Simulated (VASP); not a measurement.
# WC (P1) in VASP: single point with PBE+D3(BJ)

Aim: the single point of WC with PBE+D3(BJ).

Everything below comes from runs of VASP 6.6.1. Logs are shortened: lines on timing, memory, paths and dates and some standing lists are left out, and cuts for length are marked.

**1. The cell of the first run**

The typed cell holds 16 atoms: a = 6.065 Å, b = 5.253 Å, c = 5.928 Å, α = 90.00°, β = 90.00°, γ = 90.00°.

**2. Single point, PBE+D3(BJ)**

Contents of INCAR:

```
SYSTEM = WC
PREC = Accurate
ENCUT = 520
EDIFF = 1E-6
ISMEAR = -1
SIGMA = 0.17
LREAL = Auto
LASPH = .TRUE.
NELM = 60
ALGO = Normal
ISIF = 2
LWAVE = .FALSE.
LCHARG = .TRUE.
GGA = PE
IVDW = 12
LELF = .TRUE.
LVHAR = .TRUE.
NBANDS = 86
```

Contents of KPOINTS:

```
regular mesh
0
G
  2 3 2
  0 0 0
```

Contents of POSCAR:

```
WC
1.0
   -3.0325370000     -5.2525090000      0.0000000000
    4.5488060000     -2.6262540000      0.0000000000
    0.0000000000      0.0000000000      5.9284560000
W C
8 8
Direct
    0.6968695738      0.4692182447      0.0096821162
    0.6918987549      0.4584078931      0.5079062744
    0.4518825071     -0.0197303595      0.0289451419
    0.4635824156     -0.0218451110      0.5146533937
    0.2009142157      0.4791982320      0.0155352422
    0.2131721000      0.4814125466      0.5219065470
   -0.0460284248     -0.0133404021      0.0020410036
   -0.0324738979     -0.0281124974      0.5096436576
    0.4513437559      0.6232880979      0.2758728411
    0.4522570963      0.6494861241      0.7683956835
    0.2230048514      0.1451744618      0.2647738298
    0.2260175499      0.1397963735      0.7543279397
   -0.0316551936      0.6341234280      0.2402986545
   -0.0554382156      0.6396143428      0.7553906110
    0.7156428973      0.1575168439      0.2494410012
    0.6813291670      0.1461825165      0.7667763748
```

Potentials or basis: VASP PAW PBE potentials, release 64 (W_sv, C).

Command:

```sh
cat potpaw_PBE.64/W_sv/POTCAR potpaw_PBE.64/C/POTCAR > POTCAR
mpirun -np 1 vasp_std > vasp.out
```

OUTCAR:

```text
SYSTEM = WC
   PREC = Accurate
   ENCUT = 520
   EDIFF = 1E-6
   ISMEAR = -1
   LREAL = Auto
   LASPH = .TRUE.
   NELM = 60
   ISIF = 2
   GGA = PE
   IVDW = 12
 IVDW          = 12

 ion  position               nearest neighbor table
   1  0.697  0.469  0.010-  15 2.17  16 2.23  10 2.27  13 2.31  14 2.31   9 2.32   2 2.95   3 2.97
                             2 2.98   7 2.98   5 3.01   5 3.06   3 3.07   7 3.13
   2  0.692  0.458  0.508-   9 2.18  15 2.21  16 2.25  14 2.33  10 2.35  13 2.49   4 2.88   6 2.91
                             1 2.95   1 2.98   8 3.05   4 3.06   6 3.16   8 3.17
   3  0.452  0.980  0.029-  11 2.15  16 2.26  15 2.27  12 2.29  10 2.32   9 2.38   4 2.88   1 2.97
                             7 3.02   5 3.03   5 3.04   7 3.05   4 3.05   1 3.07
   4  0.464  0.978  0.515-  16 2.18  12 2.19  11 2.26  10 2.29   9 2.34  15 2.39   2 2.88   3 2.88
                             8 3.01   6 3.02   6 3.05   3 3.05   8 3.06   2 3.06
   5  0.201  0.479  0.016-  13 2.10   9 2.29  10 2.30  11 2.30  14 2.35  12 2.37   6 2.93   7 2.99
                             6 3.00   1 3.01   3 3.03   3 3.04   1 3.06   7 3.06
   6  0.213  0.481  0.522-   9 2.18  10 2.24  12 2.26  14 2.29  11 2.33  13 2.37   2 2.91   5 2.93
                             8 2.98   5 3.00   4 3.02   4 3.05   8 3.06   2 3.16
   7  0.954  0.987  0.002-  15 2.25  16 2.32  13 2.33  14 2.34  12 2.35  11 2.40   8 2.92   1 2.98
                             5 2.99   8 3.01   3 3.02   3 3.05   5 3.06   1 3.13
   8  0.968  0.972  0.510-  14 2.28  11 2.31  12 2.31  15 2.38  13 2.39  16 2.48   7 2.92   6 2.98
                             4 3.01   7 3.01   2 3.05   4 3.06   6 3.06   2 3.17
   9  0.451  0.623  0.276-   6 2.18   2 2.18   5 2.29   1 2.32   4 2.34   3 2.38
  10  0.452  0.649  0.768-   6 2.24   1 2.27   4 2.29   5 2.30   3 2.32   2 2.35
  11  0.223  0.145  0.265-   3 2.15   4 2.26   5 2.30   8 2.31   6 2.33   7 2.40
  12  0.226  0.140  0.754-   4 2.19   6 2.26   3 2.29   8 2.31   7 2.35   5 2.37
  13  0.968  0.634  0.240-   5 2.10   1 2.31   7 2.33   6 2.37   8 2.39   2 2.49
  14  0.945  0.640  0.755-   8 2.28   6 2.29   1 2.31   2 2.33   7 2.34   5 2.35
  15  0.716  0.158  0.249-   1 2.17   2 2.21   7 2.25   3 2.27   8 2.38   4 2.39
  16  0.681  0.146  0.767-   4 2.18   1 2.23   2 2.25   3 2.26   7 2.32   8 2.48

  LATTYP: Found a simple orthorhombic cell.
 ALAT       =     5.2525085529
 B/A-ratio  =     1.1286904039
 C/A-ratio  =     1.1547005905

  Lattice vectors:

 A1 = (   4.5488060000,  -2.6262540000,   0.0000000000)
 A2 = (   0.0000000000,   0.0000000000,   5.9284560000)
 A3 = (  -3.0325370000,  -5.2525090000,   0.0000000000)

Analysis of symmetry for initial positions (statically):
=====================================================================
 Subroutine PRICEL returns:
 Original cell was already a primitive cell.

 Routine SETGRP: Setting up the symmetry group for a
 simple orthorhombic supercell.

 Subroutine GETGRP returns: Found  1 space group operations
 (whereof  1 operations were pure point group operations)
 out of a pool of  8 trial point group operations.

[... 141 lines left out ...]
   EFERMI_NEDOS =   21; number of points for ismear=-14 and -15
   IALGO  =     38    algorithm
   IMIX   =      4    mixing-type and parameters
     AMIX     =   0.40;   BMIX     =  1.00
     AMIX_MAG =   1.60;   BMIX_MAG =  1.00
  volume/ion in A,a.u.               =      11.80        79.66
  Fermi-wavevector in a.u.,A,eV,Ry     =   1.495596  2.826266 30.433592  2.236806
  Thomas-Fermi vector in A             =   2.607720
   LORBIT       =      0    0 simple, 1 ext, 2 COOP (PROOUT), +10 PAW based schemes
   GGA     = PE    functional components
   LHFCALC =     F    Hartree Fock is set to
   AEXX    =    0.0000 exact exchange contribution
   IVDW    =    12    specifies the selected vdW correction
   LEPSILON=     F    determine dielectric tensor
   LRPA    =     F    only Hartree local field effects (RPA)
 non-spin polarized calculation
  energy-cutoff  :      520.00
  volume of cell :      188.86
 maximum number of plane-waves:      5096
 NGX is ok and might be reduce to    48

 number of electron     144.0000005 magnetization

 Free energy of the ion-electron system (eV)
  ---------------------------------------------------
  ext. energy  EPLUGINS =         0.00000000
  ---------------------------------------------------
  free energy    TOTEN  =      -175.93190160 eV

  energy without entropy =     -175.56710169  energy(sigma->0) =     -175.74950164

 E-fermi :   9.6361     XC(G=0): -13.0860

 val. band max:        9.4527153849   @ k =   0.0000   0.0000   0.0000
 cond. band min:       9.6552057247   @ k =   0.0000   0.0000   0.5000
 fundamental gap:      0.2024903398
 Fermi energy:         9.6361391415

 k-point     1 :       0.0000    0.0000    0.0000
  band No.  band energies     occupation
      1     -64.9741      2.00000
      2     -64.9208      2.00000
      3     -64.9112      2.00000
      4     -64.8894      2.00000
      5     -64.8827      2.00000
      6     -64.8791      2.00000
[... 685 lines left out ...]
     83      12.5078      0.00000
     84      12.6919      0.00000
 [bands above 84 left out]

------------------------ aborting loop because EDIFF is reached ----------------------------------------

 Edisp (eV)   -6.47117

 E8    (eV) :    -2.9644

  FORCE on cell =-STRESS in cart. coord.  units (eV):
  Direction    XX          YY          ZZ          XY          YZ          ZX
  --------------------------------------------------------------------------------------
  -------------------------------------------------------------------------------------
  Total     -39.18416   -39.06419   -50.06689     0.87361     0.71913     0.91093
  in kB    -332.41195  -331.39420  -424.73367     7.41111     6.10059     7.72771
  external pressure =     -362.85 kB  Pullay stress =        0.00 kB

 VOLUME and BASIS-vectors are now :
 -----------------------------------------------------------------------------
  energy-cutoff  :      520.00
  volume of cell :      188.86
      direct lattice vectors                 reciprocal lattice vectors
    -3.032537000 -5.252509000  0.000000000    -0.082439206 -0.142788914  0.000000000
     4.548806000 -2.626254000  0.000000000     0.164878444 -0.095192599  0.000000000
     0.000000000  0.000000000  5.928456000     0.000000000  0.000000000  0.168677983

 POSITION                                       TOTAL-FORCE (eV/Angst)
 -----------------------------------------------------------------------------------
      0.02110     -4.89260      0.05740         0.602811     -1.163073     -0.017438
     -0.01300     -4.83810      3.01110         0.539425     -2.436902      0.775694
      3.08871     -4.94795      0.17160        -0.839031     -0.202378     -1.924400
      3.04361     -5.00385      3.05110        -0.311052      0.856641      0.104348
      1.57050     -2.31380      0.09210        -0.723419     -0.338644     -0.441040
      1.54340     -2.38400      3.09410        -0.167589      1.447311     -0.771074
[... 8 lines left out ...]
     -1.45370     -4.17260      1.47880        -0.973327      0.954921      0.797849
     -1.40120     -3.96260      4.54580        -0.871362     -1.305031     -0.088841
 -----------------------------------------------------------------------------------
    total drift:                               -0.010432     -0.005718      0.000481

  FREE ENERGIE OF THE ION-ELECTRON SYSTEM (eV)
  ---------------------------------------------------
  free  energy   TOTEN  =      -182.4030748008 eV

  energy  without entropy=     -182.0382748892  energy(sigma->0) =     -182.22067484
```

Wall time 3.1 min (1 thread of AMD EPYC 9R45 (Zen 5), shared host); peak memory 0.3 GiB.

Results:

```
Free energy                : -182.4031 eV
Pressure                   : -36.3 GPa
Largest force              : 2.614 eV/Å
Band gap on the k mesh     : zero (bands 72 and 73 overlap by 0.36 eV)
Dispersion energy per atom : -0.404 eV
```

Forces on the atoms (eV/Å):
```
W    0.603 -1.163 -0.017
W    0.539 -2.437  0.776
W   -0.839 -0.202 -1.924
W   -0.311  0.857  0.104
W   -0.723 -0.339 -0.441
W   -0.168  1.447 -0.771
W   -1.247  0.274  0.789
W    0.463  0.596 -0.143
C    0.766 -0.947 -0.921
C   -0.305  0.320 -0.082
C    0.595  0.943  0.102
C    1.105  1.218  0.539
C    1.374  0.357  1.248
C   -0.009 -0.574  0.032
C   -0.973  0.955  0.798
C   -0.871 -1.305 -0.089
```

Caveat: the k points lie up to 0.53 Å⁻¹ apart; the atoms stand as in a frame of molecular dynamics; spin-orbit coupling is left out, which moves the levels of the heavy elements; forces of over 1 eV/Å act on the atoms, so gaps and moduli don't describe the material at rest.

The gap in the log of VASP goes by the Fermi energy; the results here count the filled bands.